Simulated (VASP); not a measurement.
# H2C18O in VASP: further runs, part 2 of 2

VASP 6.6.1. Earlier steps stand in the parts before.

## (5) Single point, PBEsol

File INCAR:

```
PREC     = Accurate       # precision mode
ENCUT    = 1000           # plane-wave cutoff, eV
EDIFF    = 1E-6           # SCF threshold, eV
ISMEAR   = 0              # smearing method
SIGMA    = 0.05           # smearing width, eV
LREAL    = Auto         
LASPH    = True           # aspherical terms in the spheres
NELM     = 120            # most SCF steps
ALGO     = Normal         # electronic algorithm
ISIF     = 2              # what is computed and relaxed
LWAVE    = False          # write WAVECAR
LCHARG   = False          # write CHGCAR
GGA      = PS             # functional
NBANDS   = 56             # bands
GGA_COMPAT= False        
NELMDL   = -8
```

File KPOINTS:

```
regular mesh
0
Gamma
  2 2 1
```

File POSCAR:

```
H2C18O
1.0
    7.3980000000      0.0000000000      0.0000000000
   -3.6990000000      6.4068560000      0.0000000000
    0.0000000000      0.0000000000     12.0000000000
C O H
18 1 2
Direct
   -0.0031879628     -0.0038088529      0.0629781349
    0.2216990095      0.1087189261      0.0630380734
   -0.0009203056      0.3314861515      0.0629091119
    0.2196109800      0.4417737899      0.0629220933
   -0.0012758038      0.6625925641      0.0629299841
    0.2198690891      0.7730446508      0.0629829226
    0.3322869726     -0.0019676989      0.0630959812
    0.5530873376      0.1084447814      0.0629606492
    0.3320882712      0.3293492684      0.0629231194
    0.5533309130      0.4399688386      0.0628344792
    0.3302400987      0.6628714474      0.0629111106
    0.5551483168      0.7753210129      0.0628836387
    0.6655138332     -0.0041397617      0.0628900680
    0.8866438280      0.1065647147      0.0629127307
    0.6637007310      0.3297497734      0.0628443665
    0.8885469740      0.4420587288      0.0628729529
    0.6657630678      0.6648430349      0.0628832729
    0.8862827722      0.7750736847      0.0629455748
    0.5093185782      0.1100839968      0.3432841081
    0.4775539455      0.1021537258      0.2641249545
    0.4067720539      0.1370847234      0.3782054730
```

Run with:

```console
cat potpaw_PBE.64/C_h/POTCAR potpaw_PBE.64/O_h/POTCAR potpaw_PBE.64/H_h/POTCAR > POTCAR
mpirun -np 1 vasp_std > vasp.out
```

It took 16 min on 1 thread of Intel Xeon Platinum 8375C at 2.90GHz (Ice Lake), shared host; peak memory 1.5 GiB.

Results (log left out):

* Free energy: -187.6746 eV
* Largest force: 0.055 eV/Å
* Band gap on the k mesh: 0.21 eV

Forces on the atoms (eV/Å):
```
C    0.005  0.010  0.000
C   -0.013  0.002  0.000
C    0.004 -0.012  0.000
C    0.005 -0.011  0.000
C   -0.009  0.002  0.000
C    0.003  0.006  0.000
C    0.003 -0.014  0.000
C    0.013 -0.005 -0.001
C   -0.008  0.000  0.000
C    0.008  0.007  0.000
C    0.001  0.011  0.000
C   -0.010  0.005  0.000
C   -0.008  0.004  0.001
C    0.001  0.009  0.000
C    0.005  0.012  0.000
C   -0.014 -0.001  0.000
C    0.008 -0.012  0.000
C    0.007 -0.011  0.000
O    0.014  0.002  0.030
H    0.001 -0.006 -0.054
H   -0.016  0.003  0.023
```

Levels at points of the mesh, in eV from the valence-band top:
```csv
k point,band 36,band 37,band 38,band 39,band 40,band 41,band 42,band 43,band 44,band 45
"(0.00, 0.00, 0.00)",-2.91,-2.91,-2.37,-0.02,0.00,0.21,0.22,3.32,4.50,4.92
"(0.50, 0.00, 0.00)",-2.58,-2.56,-2.53,-2.36,-2.24,1.75,2.57,2.58,2.64,2.67
"(0.00, 0.50, 0.00)",-2.59,-2.55,-2.53,-2.35,-2.25,1.76,2.56,2.60,2.63,2.67
"(0.50, 0.50, 0.00)",-2.58,-2.57,-2.52,-2.35,-2.26,1.75,2.57,2.60,2.62,2.67
```

Caveat: the k points lie up to 0.49 Å⁻¹ apart; there is no dipole correction, which matters where the two faces differ; the PAW data sets were made with another functional, which shifts forces and pressure a little.

## (6) Single point, PBEsol

File INCAR:

```
ALGO = Normal ; EDIFF = 1E-6
ENCUT = 1000 ; GGA = PS
GGA_COMPAT = False ; ISIF = 2
ISMEAR = 0 ; LASPH = True
LCHARG = False ; LREAL = Auto
LWAVE = False ; NBANDS = 56
NELM = 120 ; NELMDL = -8
PREC = Accurate ; SIGMA = 0.05
```

File KPOINTS:

```
k-points
0
Gamma
  2 2 1
```

File POSCAR:

```
H2C18O
1.0
    7.3980000000      0.0000000000      0.0000000000
   -3.6990000000      6.4068560000      0.0000000000
    0.0000000000      0.0000000000     12.0000000000
C O H
18 1 2
Direct
   -0.0022017460     -0.0047279040      0.0632383333
    0.2184617982      0.1057048886      0.0632705000
   -0.0042554337      0.3285391462      0.0630895833
    0.2205874175      0.4409020587      0.0631850000
   -0.0023990602      0.6639201818      0.0631826667
    0.2185910927      0.7743746699      0.0632821667
    0.3288692180     -0.0049276900      0.0633648333
    0.5538551541      0.1076754339      0.0634490000
    0.3309351089      0.3306117696      0.0632387500
    0.5519513568      0.4411127704      0.0632312500
    0.3310417057      0.6618887642      0.0632645000
    0.5517310766      0.7721350378      0.0633399167
    0.6643070128     -0.0028204161      0.0634650000
    0.8855102382      0.1078455642      0.0632178333
    0.6645005842      0.3287994923      0.0632220000
    0.8852058711      0.4390654324      0.0630739167
    0.6623787134      0.6617731068      0.0632531667
    0.8872904916      0.7742619781      0.0632271667
    0.7497747096      0.1350314413      0.3384274167
    0.6955565987      0.0917741869      0.2632773333
    0.6370470677      0.1383274417      0.3780325833
```

Potentials or basis: VASP PAW PBE potentials, release 64 (C_h, O_h, H_h).

Run with:

```console
cat potpaw_PBE.64/C_h/POTCAR potpaw_PBE.64/O_h/POTCAR potpaw_PBE.64/H_h/POTCAR > POTCAR
mpirun -np 1 vasp_std > vasp.out
```

It took 14 min on 1 thread of Intel Xeon Platinum 8488C (Sapphire Rapids), shared host; peak memory 1.5 GiB.

It converged, with:

```
Free energy            : -187.6767 eV
Largest force          : 0.033 eV/Å
Band gap on the k mesh : 0.21 eV
```

Forces in eV/Å, atoms in the order of the input:
```
C   -0.003  0.003  0.000
C   -0.002  0.005  0.000
C    0.004  0.000  0.001
C   -0.004 -0.004  0.001
C   -0.002 -0.005  0.001
C    0.005 -0.001 -0.001
C    0.004  0.000 -0.001
C   -0.003 -0.004 -0.001
C   -0.002 -0.005  0.001
C    0.004  0.000  0.000
C   -0.003  0.005 -0.001
C   -0.002  0.005  0.000
C   -0.001 -0.003 -0.001
C    0.005  0.001 -0.001
C   -0.003  0.005  0.000
C   -0.001  0.003  0.001
C    0.005  0.000 -0.001
C   -0.003 -0.004  0.000
O    0.022  0.005  0.010
H    0.001 -0.008 -0.031
H   -0.023  0.004  0.024
```

Levels at points of the mesh, in eV from the valence-band top:
| k point | band 38 | band 39 | band 40 | band 41 | band 42 | band 43 |
| --- | --- | --- | --- | --- | --- | --- |
| (0.00, 0.00, 0.00) | -2.41 | -0.01 | 0.00 | 0.21 | 0.22 | 3.30 |
| (0.50, 0.00, 0.00) | -2.52 | -2.38 | -2.25 | 1.75 | 2.56 | 2.60 |
| (0.00, 0.50, 0.00) | -2.52 | -2.38 | -2.25 | 1.76 | 2.57 | 2.60 |
| (0.50, 0.50, 0.00) | -2.53 | -2.38 | -2.25 | 1.75 | 2.57 | 2.58 |

Caveat: the k points lie up to 0.49 Å⁻¹ apart; there is no dipole correction, which matters where the two faces differ; the PAW data sets were made with another functional, which shifts forces and pressure a little.

## (7) The runs side by side

| cell | gap on the mesh (eV) | largest force (eV/Å) |
| --- | --- | --- |
| as given, atomic positions A | 0.21 | 0.05 |
| as given, atomic positions B | 0.19 | 0.05 |
| as given, atomic positions C | 0.19 | 0.04 |
| as given, atomic positions D | 0.21 | 0.03 |

Alike in all rows: task single point; level PBEsol; potentials or basis VASP PAW PBE potentials, release 64 (C_h, O_h, H_h); no spin polarisation; k mesh 2 × 2 × 1; cutoff (eV) 1000; smearing gaussian 0.05 eV.

Caveats: all runs use coarse meshes; there is no dipole correction, which matters where the two faces differ; the PAW data sets were made with another functional, which shifts forces and pressure a little.

Total energies depend on the potentials used, so only differences within one code and one set of settings carry meaning.
